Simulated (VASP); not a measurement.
# Au (P6_3/mmc) in VASP: a series of runs

Au is run at these levels: PBE; tasks: single point.

Everything below comes from runs of VASP 6.6.1. Logs are shortened: lines on timing, memory, paths and dates and some standing lists are left out, and cuts for length are marked.

## Step 1: The cell of the first run

It takes space group P6_3/mmc (No. 194, hexagonal). The conventional cell has a = 2.900 Å, b = 2.900 Å, c = 4.734 Å, α = 90.00°, β = 90.00°, γ = 120.00°. Au (site symmetry -6m2) has 12 Au at 2.90 Å within 3.8 Å.

This isn't the form of Au at room conditions, which is fcc.

## Step 2: Single point, PBE (z stretched by -3 %, then relaxed in part)

Input file INCAR:

```
ALGO     = Normal         # electronic algorithm
EDIFF    = 1E-6           # SCF threshold, eV
ENCUT    = 500            # plane-wave cutoff, eV
GGA      = PE             # functional
GGA_COMPAT= F            
ISIF     = 2              # what is computed and relaxed
ISMEAR   = -1             # smearing method
LASPH    = T              # aspherical terms in the spheres
LCHARG   = F              # write CHGCAR
LREAL    = F              # projectors in reciprocal space
LWAVE    = F              # write WAVECAR
NBANDS   = 18             # bands
NELM     = 120            # most SCF steps
PREC     = Accurate       # precision mode
SIGMA    = 0.05           # smearing width, eV
```

Input file KPOINTS:

```
k-points
0
Gamma
  18 18 10
```

Input file POSCAR:

```
Au
1.0
    2.9000000000      0.0000000000      0.0000000000
   -1.4500000000      2.5114736710      0.0000000000
    0.0000000000      0.0000000000      4.7336000000
Au
2
Direct
    0.3333333333      0.6666666667      0.7500000000
    0.6666666667      0.3333333333      0.2500000000
```

Potentials or basis: VASP PAW PBE potentials, release 64 (Au).

Command:

```bash
$ cat potpaw_PBE.64/Au/POTCAR > POTCAR
$ mpirun -np 1 vasp_std > vasp.out
```

OUTCAR:

```text
EDIFF = 1E-6
   ENCUT = 500
   GGA = PE
   ISIF = 2
   ISMEAR = -1
   LASPH = T
   LREAL = F
   NELM = 120
   PREC = Accurate

 ion  position               nearest neighbor table
   1  0.333  0.667  0.750-   2 2.90   2 2.90   2 2.90   2 2.90   2 2.90   2 2.90
   2  0.667  0.333  0.250-   1 2.90   1 2.90   1 2.90   1 2.90   1 2.90   1 2.90

  LATTYP: Found a hexagonal cell.
 ALAT       =     2.9000000000
 C/A-ratio  =     1.6322758621

  Lattice vectors:

 A1 = (   2.9000000000,   0.0000000000,   0.0000000000)
 A2 = (  -1.4500000000,   2.5114736710,   0.0000000000)
 A3 = (   0.0000000000,   0.0000000000,   4.7336000000)

Analysis of symmetry for initial positions (statically):
=====================================================================
 Subroutine PRICEL returns:
 Original cell was already a primitive cell.

 Routine SETGRP: Setting up the symmetry group for a
 hexagonal supercell.

 Subroutine GETGRP returns: Found 24 space group operations
 (whereof 12 operations were pure point group operations)
 out of a pool of 24 trial point group operations.

The static configuration has the point symmetry D_3d.
 The point group associated with its full space group is D_6h.

Analysis of symmetry for dynamics (positions and initial velocities):
=====================================================================
 Subroutine PRICEL returns:
 Original cell was already a primitive cell.

 Routine SETGRP: Setting up the symmetry group for a
 hexagonal supercell.

 Subroutine GETGRP returns: Found 24 space group operations
 (whereof 12 operations were pure point group operations)
 out of a pool of 24 trial point group operations.

The dynamic configuration has the point symmetry D_3d.
 The point group associated with its full space group is D_6h.

 Subroutine INISYM returns: Found 24 space group operations
 (whereof 12 operations are pure point group operations),
 and found     1 'primitive' translations

----------------------------------------------------------------------------------------

                                     Primitive cell

  volume of cell :      34.4761

  direct lattice vectors                    reciprocal lattice vectors
     2.900000000  0.000000000  0.000000000     0.344827586  0.199086300  0.000000000
    -1.450000000  2.511473671  0.000000000     0.000000000  0.398172599  0.000000000
     0.000000000  0.000000000  4.733600000     0.000000000  0.000000000  0.211255704

  length of vectors
     2.900000000  2.900000000  4.733600000     0.398172599  0.398172599  0.211255704

  position of ions in fractional coordinates (direct lattice)
     0.333333333  0.666666667  0.750000000
     0.666666667  0.333333333  0.250000000

  ion indices of the primitive-cell ions
   primitive index   ion index
                 1           1
                 2           2

----------------------------------------------------------------------------------------

 KPOINTS: k-points

Automatic generation of k-mesh.
 Grid dimensions read from file:
 generate k-points for:   18   18   10

 Generating k-lattice:

  Cartesian coordinates                     Fractional coordinates (reciprocal lattice)
     0.019157088  0.011060350  0.000000000     0.055555556  0.000000000  0.000000000
     0.000000000  0.022120700  0.000000000     0.000000000  0.055555556  0.000000000
     0.000000000  0.000000000  0.021125570     0.000000000  0.000000000  0.100000000

  Length of vectors
     0.022120700  0.022120700  0.021125570

  Shift w.r.t. Gamma in fractional coordinates (k-lattice)
     0.000000000  0.000000000  0.000000000

 Subroutine IBZKPT returns following result:
 ===========================================

 Found    222 irreducible k-points:

 Following reciprocal coordinates:
            Coordinates               Weight
  0.000000  0.000000  0.000000      1.000000
  0.055556  0.000000  0.000000      6.000000
  0.111111  0.000000  0.000000      6.000000
  0.166667  0.000000  0.000000      6.000000
  0.222222  0.000000  0.000000      6.000000
  0.277778  0.000000  0.000000      6.000000
[... 16 lines left out ...]
  0.333333  0.111111  0.000000     12.000000
  0.388889  0.111111  0.000000     12.000000
 [... further k-points ...]
   k-points           NKPTS =    222   k-points in BZ     NKDIM =    222   number of bands    NBANDS=     18
   number of dos      NEDOS =    301   number of ions     NIONS =      2
   total plane-waves  NPLWV =  20736
   dimension x,y,z NGX =    24 NGY =   24 NGZ =   36
   dimension x,y,z NGXF=    48 NGYF=   48 NGZF=   72
   ions per type =               2
   NGX,Y,Z   is equivalent  to a cutoff of  13.76, 13.76, 12.64 a.u.
   NGXF,Y,Z  is equivalent  to a cutoff of  27.52, 27.52, 25.29 a.u.
 SYSTEM =  unknown system
   PREC   = accura    normal or accurate (medium, high low for compatibility)
   ISTART =      0    job   : 0-new  1-cont  2-samecut
   ICHARG =      2    charge: 1-file 2-atom 10-const
   ISPIN  =      1    spin polarized calculation?
   LNONCOLLINEAR =      F non collinear calculations
   LSORBIT =      F    spin-orbit coupling
   LASPH  =      T    aspherical Exc in radial PAW
   ENCUT  =  500.0 eV  36.75 Ry    6.06 a.u.   5.29  5.29  8.63*2*pi/ulx,y,z
   NELM   =    120;   NELMIN=  2; NELMDL= -5     # of ELM steps
   EDIFF  = 0.1E-05   stopping-criterion for ELM
   LREAL  =      F    real-space projection
   EDIFFG = 0.1E-04   stopping-criterion for IOM
   NSW    =      0    number of steps for IOM
   IBRION =     -1    ionic relax: 0-MD 1-quasi-New 2-CG
   NFREE  =      0    steps in history (QN), initial steepest desc. (CG)
   ISIF   =      2    stress and relaxation
   ISYM   =      2    0-nonsym 1-usesym 2-fastsym
   POTIM  = 0.5000    time-step for ionic-motion
   TEBEG  =    0.0;   TEEND  =   0.0 temperature during run
   PSTRESS=    0.0 pullay stress
   NELECT =      22.0000    total number of electrons
   NUPDOWN=      -1.0000    fix difference up-down
   EMIN   =  10.00;   EMAX   =-10.00  energy-range for DOS
   EFERMI =   0.00;   METHOD = LEGACY
   ISMEAR =    -1;   SIGMA  =   0.05  broadening in eV -4-tet -1-fermi 0-gaus
   EFERMI_NEDOS =   21; number of points for ismear=-14 and -15
   IALGO  =     38    algorithm
   IMIX   =      4    mixing-type and parameters
     AMIX     =   0.40;   BMIX     =  1.00
     AMIX_MAG =   1.60;   BMIX_MAG =  1.00
  volume/ion in A,a.u.               =      17.24       116.33
  Fermi-wavevector in a.u.,A,eV,Ry     =   1.409428  2.663433 27.027813  1.986488
  Thomas-Fermi vector in A             =   2.531485
   LORBIT       =      0    0 simple, 1 ext, 2 COOP (PROOUT), +10 PAW based schemes
   GGA     = PE    functional components
   LHFCALC =     F    Hartree Fock is set to
   AEXX    =    0.0000 exact exchange contribution
   IVDW    =     0    specifies the selected vdW correction
   LEPSILON=     F    determine dielectric tensor
   LRPA    =     F    only Hartree local field effects (RPA)
 non-spin polarized calculation
  energy-cutoff  :      500.00
  volume of cell :       34.48
 maximum number of plane-waves:       888
 NGX is ok and might be reduce to    24

 number of electron      22.0000004 magnetization

 Free energy of the ion-electron system (eV)
  ---------------------------------------------------
  ext. energy  EPLUGINS =         0.00000000
  ---------------------------------------------------
  free energy    TOTEN  =        -6.39432672 eV

  energy without entropy =       -6.38810826  energy(sigma->0) =       -6.39121749

 E-fermi :   9.2130     XC(G=0): -12.6480

 val. band max:        9.2077633129   @ k =   0.1111   0.0000   0.1000
 cond. band min:       9.2703053129   @ k =   0.3333   0.1667   0.3000
 fundamental gap:      0.0625420001
 Fermi energy:         9.2129835708

 k-point     1 :       0.0000    0.0000    0.0000
  band No.  band energies     occupation
      1      -0.4513      2.00000
      2       2.0706      2.00000
      3       4.6417      2.00000
      4       4.7647      2.00000
      5       4.7647      2.00000
      6       5.1061      2.00000
[... 10 lines left out ...]
     17      27.2511      0.00000
     18      27.2511      0.00000

 k-point     2 :       0.0556    0.0000    0.0000
  band No.  band energies     occupation
      1      -0.3565      2.00000
      2       2.1465      2.00000
      3       4.5476      2.00000
      4       4.8271      2.00000
      5       4.8515      2.00000
      6       5.0737      2.00000
[... 10 lines left out ...]
     17      26.7080      0.00000
     18      26.9128      0.00000

 k-point     3 :       0.1111    0.0000    0.0000
  band No.  band energies     occupation
      1      -0.0779      2.00000
      2       2.3593      2.00000
      3       4.3889      2.00000
      4       4.9364      2.00000
      5       5.0109      2.00000
      6       5.0585      2.00000
[... 10 lines left out ...]
     17      25.8804      0.00000
     18      27.1249      0.00000

 k-point     4 :       0.1667    0.0000    0.0000
  band No.  band energies     occupation
      1       0.3647      2.00000
      2       2.6532      2.00000
      3       4.2352      2.00000
      4       4.8270      2.00000
      5       4.8804      2.00000
      6       5.2790      2.00000
[... 375 lines left out ...]
      4       4.3078      2.00000
      5       4.6603      2.00000
      6       4.9361      2.00000
[... 10 lines left out ...]
     17      23.2209      0.00000
     18      24.8853      0.00000

 k-point    23 :       0.3333    0.1111    0.0000
  band No.  band energies     occupation
      1       2.6272      2.00000
      2       2.9212      2.00000
      3       3.2667      2.00000
      4       4.6031      2.00000
      5       4.6821      2.00000
      6       5.1288      2.00000
[... 10 lines left out ...]
     17      22.3239      0.00000
     18      24.2406      0.00000

 k-point    24 :       0.3889    0.1111    0.0000
  band No.  band energies     occupation
      1       2.7565      2.00000
      2       2.8232      2.00000
      3       3.1137      2.00000
      4       4.5808      2.00000
      5       5.0164      2.00000
      6       5.0417      2.00000
[... 10 lines left out ...]
     17      21.5258      0.00000
     18      23.8568      0.00000

 [... further k-points ...]

------------------------ aborting loop because EDIFF is reached ----------------------------------------

  FORCE on cell =-STRESS in cart. coord.  units (eV):
  Direction    XX          YY          ZZ          XY          YZ          ZX
  --------------------------------------------------------------------------------------
  -------------------------------------------------------------------------------------
  Total        1.2651744      1.2651744      1.6917792     -0.0000000      0.0000000      0.0000000
  in kB       58.7953230     58.7953230     78.6205489     -0.0000000      0.0000000      0.0000000
  external PRESSURE =      65.4037316 kB  Pullay stress =       0.0000000 kB

 VOLUME and BASIS-vectors are now :
 -----------------------------------------------------------------------------
  energy-cutoff  :      500.00
  volume of cell :       34.48
      direct lattice vectors                 reciprocal lattice vectors
     2.900000000  0.000000000  0.000000000     0.344827586  0.199086300  0.000000000
    -1.450000000  2.511473671  0.000000000     0.000000000  0.398172599  0.000000000
     0.000000000  0.000000000  4.733600000     0.000000000  0.000000000  0.211255704

 POSITION                                       TOTAL-FORCE (eV/Angst)
 -----------------------------------------------------------------------------------
     -0.00000      1.67432      3.55020        -0.000000      0.000000      0.000000
      1.45000      0.83716      1.18340         0.000000     -0.000000      0.000000
 -----------------------------------------------------------------------------------
    total drift:                                0.000000     -0.000000      0.000000

  FREE ENERGIE OF THE ION-ELECTRON SYSTEM (eV)
  ---------------------------------------------------
  free  energy   TOTEN  =        -6.3943267229 eV

  energy  without entropy=       -6.3881082598  energy(sigma->0) =       -6.39121749
```

Run time: 52 s. Hardware: 1 thread of Intel Xeon 8259CL, shared host; peak memory 0.23 GiB.

Results:

```yaml
Free_energy: -6.3943 eV
Pressure: 6.5 GPa
Band_gap_on_the_k_mesh: zero (bands 11 and 12 overlap by 6.85 eV)
```

Stress tensor (GPa, compression positive):
```
5.88 0.00 0.00
0.00 5.88 0.00
0.00 0.00 7.86
```

Caveat: the cell differs from its parent crystal (z stretched by -3 %, then relaxed in part); the cell stands under pressure; spin-orbit coupling is left out, which moves the levels of the heavy elements.

## Step 3: Single point, PBE (18.13 Å³/atom)

This run uses another cell than the first one, of 18.13 Å³/atom.

Input file INCAR:

```
PREC = Accurate
ENCUT = 500
EDIFF = 1E-6
ISMEAR = -1
SIGMA = 0.05
LREAL = False
LASPH = True
NELM = 120
ALGO = Normal
ISIF = 2
LWAVE = False
LCHARG = False
GGA = PE
NBANDS = 18
GGA_COMPAT = False
```

Input file KPOINTS:

```
Automatic mesh
0
Gamma
  18 18 10
```

Input file POSCAR:

```
Au
1.0
    2.9192058577      0.0000000000      0.0000000000
   -1.4596029289      2.5281064317      0.0000000000
    0.0000000000      0.0000000000      4.9123188226
Au
2
Direct
    0.3333333333      0.6666666667      0.7500000000
    0.6666666667      0.3333333333      0.2500000000
```

Potentials or basis: VASP PAW PBE potentials, release 64 (Au).

Command:

```bash
$ cat potpaw_PBE.64/Au/POTCAR > POTCAR
$ mpirun -np 1 vasp_std > vasp.out
```

It took 63 s on 1 thread of Intel Xeon 8259CL, shared host; peak memory 0.24 GiB.

The run converged. Its results:

```
Free energy            : -6.4267 eV
Pressure               : -1.0 GPa
Band gap on the k mesh : zero (bands 11 and 12 overlap by 6.54 eV)
```

Stress tensor (GPa, compression positive):
```
-0.97  0.00  0.00
 0.00 -0.97  0.00
 0.00  0.00 -1.08
```

Levels at points of the mesh, in eV from the Fermi level:
```csv
k point,band 7,band 8,band 9,band 10,band 11,band 12,band 13,band 14,band 15,band 16
"(0.00, 0.00, 0.00)",-3.97,-3.33,-3.33,-2.11,-2.11,-0.84,2.39,14.65,15.65,16.71
"(0.50, 0.00, 0.00)",-3.40,-1.91,-1.82,-1.66,0.40,1.47,5.61,6.94,7.10,10.22
"(0.00, 0.00, 0.50)",-4.28,-4.28,-2.53,-2.53,-2.53,-2.53,10.21,10.21,14.92,14.92
"(0.50, 0.00, 0.50)",-2.29,-2.29,-1.72,-1.72,0.62,0.62,3.68,3.68,12.95,12.95
```

Caveat: spin-orbit coupling is left out, which moves the levels of the heavy elements.

The gap in the log of VASP goes by the Fermi energy; the results here count the filled bands.